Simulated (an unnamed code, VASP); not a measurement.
# NaLaMnMoO6: VASP beside the unnamed code

Contents of INCAR:

```
SYSTEM = NaLaMnMoO6
  PREC = Accurate
  ENCUT = 520
  EDIFF = 1E-7
  ISMEAR = -1
  SIGMA = 0.05
  LREAL = .False.
  LASPH = .True.
  NELM = 150
  ALGO = Normal
  ISIF = 2
  LWAVE = .False.
  LCHARG = .True.
  ISPIN = 2
  MAGMOM = 0 0 4 1 0 0 0 0 0 0
  LORBIT = 11
  LMAXMIX = 6
  LDAU = .True.
  LDAUTYPE = 2
  LDAUL = -1 3 2 2 -1
  LDAUU = 0 2 2 2 0
  LDAUJ = 0 0 0 0 0
  LDAUPRINT = 1
  GGA = PE
  LVHAR = .True.
  NBANDS = 56
  KPAR = 2
```

File KPOINTS:

```
Automatic mesh
0
Gamma
  7 7 7
  0 0 0
```

The input POSCAR:

```
NaLaMnMoO6
1.0
   -2.7229400000      2.7229400000      3.8988900000
    2.7229400000     -2.7229400000      3.8988900000
    2.7229400000      2.7229400000     -3.8988900000
Na La Mn Mo O
1 1 1 1 6
Direct
    0.2500000000      0.7500000000      0.5000000000
    0.7500000000      0.2500000000      0.5000000000
    0.5000000000      0.5000000000      0.0000000000
    0.0000000000      0.0000000000      0.0000000000
    0.2076600000      0.2960700000      0.5037100000
    0.2960500000      0.7923400000      0.0884100000
    0.7923600000      0.7039500000      0.4962900000
    0.7039300000      0.2076400000      0.9115900000
    0.2519400000      0.2519400000      0.0000000000
    0.7480600000      0.7480600000      0.0000000000
```

The input input.yaml:

```yaml
crystal:
  lattice:
    - [-2.72294, 2.72294, 3.89889]
    - [2.72294, -2.72294, 3.89889]
    - [2.72294, 2.72294, -3.89889]
  atoms:
    - { symbol: Na, position: [0.25, 0.75, 0.5] }
    - { symbol: La, position: [0.75, 0.25, 0.5] }
    - { symbol: Mn, position: [0.5, 0.5, 0.0], spin: 4.0 }
    - { symbol: Mo, position: [0.0, 0.0, 0.0], spin: 1.0 }
    - { symbol: O, position: [0.20766, 0.29607, 0.50371] }
    - { symbol: O, position: [0.29605, 0.79234, 0.08841] }
    - { symbol: O, position: [0.79236, 0.70395, 0.49629] }
    - { symbol: O, position: [0.70393, 0.20764, 0.91159] }
    - { symbol: O, position: [0.25194, 0.25194, 0.0] }
    - { symbol: O, position: [0.74806, 0.74806, 0.0] }
hamiltonian:
  xc: pbe
  pseudopotentials: { kind: paw }
  hubbard:
    sites:
      - { species: La, l: f, u_eff: 2.0 }
      - { species: Mn, l: d, u_eff: 2.0 }
      - { species: Mo, l: d, u_eff: 2.0 }
magnetization:
  spin_polarized: true
kpoints:
  mp_grid: { grid: [7, 7, 7] }
scf:
  occupations: { method: fermi_dirac, width: 0.05 }
  n_extra_bands: 25
output:
  forces: true
  stress: true
  eigenvalues: true
  dos: { projected: true, de: 0.05, nscf_kmesh: { grid: [11, 11, 11] } }
  write_density: true
  write_potential: true
  elf: true
  volumetric_format: npy
```

Alike in both runs: functional PBE; k mesh 7 × 7 × 7; occupations fermi-dirac, width 0.05 eV; collinear spin; Hubbard terms La f U = 2.0 eV, Mn d U = 2.0 eV, Mo d U = 2.0 eV.

|  | VASP | unnamed code |
| --- | --- | --- |
| version | VASP 6.6.1 | unnamed code |
| potentials or method | VASP PAW PBE potentials, release 64 (Na_pv, La, Mn_pv, Mo_sv, O) | unnamed-code PAW |
| plane-wave cutoff (eV) | 520 | 420 |
| valence electrons in the cell | 81 | 85 |
| task | single point | projected density of states |

The unnamed code gave:

* gap on the k mesh at the Fermi level (eV): none
* pressure (GPa): 4.0
* traceless stress, the component that is largest in VASP (GPa): 0.97
* rms of the force components (eV/Å): 0.156
* net moment per atom (μB): 0.25
* size of the moment on the site where the two differ most (μB): 2.86

**Question.** Estimate VASP's values.

**Answer.** gap on the k mesh at the Fermi level (eV): none; pressure (GPa): 5.6; traceless stress, the component that is largest in VASP (GPa): 1.16; rms of the force components (eV/Å): 0.266; net moment per atom (μB): 0.28; size of the moment on the site where the two differ most (μB): 3.35.

Site moments also hang on the region over which each program counts them. The programs project onto different local orbitals, so the same U acts differently, and such runs can settle in different states. Atom by atom the forces differ by 0.111 eV/Å (rms over components). A gap of «none» marks a metal or a gap that the smearing closes. VASP's potentials hold 81 valence electrons a cell and the unnamed code's 85, so a difference there can come from the potentials and not from the codes.

Neither program's run includes spin-orbit coupling. Noted on the unnamed code's run: the magnetic or orbital state may not be the lowest.

How long it took:

- unnamed code: 11 min of wall time on 8 threads of an Arm Neoverse V1, started by `dft run input.yaml --threads 8 --pin off --max-ram 20480MiB --backend cpu --events-out ev --progress --plain --runs-dir out`.

Each run was timed once on a shared host, so it is rough. A time includes anything else that the run computed. The unnamed code was a development build. These times show the scale of the cost.
